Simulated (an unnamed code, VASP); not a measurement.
## Two plane-wave programs on ZnSe

The input INCAR:

```
PREC = Accurate
ENCUT = 520
EDIFF = 1E-6
ISMEAR = 0
SIGMA = 0.05
LREAL = F
LASPH = T
NELM = 100
ALGO = Normal
ISIF = 2
LWAVE = F
LCHARG = T
LELF = T
LVHAR = T
NBANDS = 26
```

The input KPOINTS:

```
regular mesh
0
Gamma
  8 8 6
```

The input POSCAR:

```
ZnSe
1.0
    3.9824792206      0.0000000000      0.0000000000
    0.0000000000      3.9824792206      0.0000000000
    0.0000000000      0.0000000000      5.8869000000
Zn Se
2 2
Direct
    0.0000000000      0.0000000000      0.0000000000
    0.5000000000      0.5000000000      0.0000000000
    0.0000000000      0.5000000000      0.2797006019
    0.5000000000      0.0000000000      0.7202993981
```

Input for the unnamed code:

```yaml
crystal:
  lattice:
    - [3.9824792206, 0.0, 0.0]
    - [0.0, 3.9824792206, 0.0]
    - [0.0, 0.0, 5.8869]
  atoms:
    - { symbol: Zn, position: [0.0, 0.0, 0.0] }
    - { symbol: Zn, position: [0.5, 0.5, 0.0] }
    - { symbol: Se, position: [0.0, 0.5, 0.2797006019] }
    - { symbol: Se, position: [0.5, 0.0, 0.7202993981] }
basis:
  ecutwfc: 520.0
kpoints:
  mp_grid: { grid: [8, 8, 6] }
hamiltonian:
  xc: lda
  pseudopotentials: { kind: paw, paw: { folder: soft_1 } }
scf:
  occupations: { method: gaussian, width: 0.05 }
output:
  forces: true
  stress: true
  eigenvalues: true
```

Alike in both runs: task single point; functional LDA; k mesh 8 × 8 × 6; occupations gaussian, width 0.05 eV; no spin polarisation.

|  | VASP | unnamed code |
| --- | --- | --- |
| version | VASP 6.6.1 | unnamed code |
| potentials or method | VASP PAW LDA potentials, release 64 (Zn, Se), cutoff 520 eV | scalar-relativistic, plane waves, PAW |
| valence electrons in the cell | 36 | 56 |

|  | VASP | unnamed code | unnamed code less VASP |
| --- | --- | --- | --- |
| gap on the k mesh at the Fermi level (eV) | 1.22 | 1.20 | -0.021 |
| least direct gap on the mesh (eV) | 1.22 | 1.20 | -0.021 |
| pressure (GPa) | -6.1 | -6.4 | -0.28 |
| traceless stress, the component that is largest in VASP (GPa) | -3.21 | -3.21 | +0.003 |
| rms of the force components (eV/Å) | 0.593 | 0.611 | +0.0184 |

LDA's correlation is that of Perdew and Zunger in VASP and of Perdew and Wang (1992) in the unnamed code. Atom by atom the forces differ by 0.018 eV/Å (rms over components). VASP's potentials hold 36 valence electrons a cell and the unnamed code's 56, so a difference there can come from the potentials and not from the codes.

Run times:

- unnamed code: 31 s of wall time on 1 thread of an Arm Neoverse N1, started by `dft run input.yaml --threads 1 --pin off --max-ram 2048MiB --backend cpu --events-out ev --progress --plain --runs-dir out`.

Each run was timed once on a host shared with other jobs, which can slow it. A time includes anything else that the run computed. The unnamed code was a development build. These times show the scale of the cost.
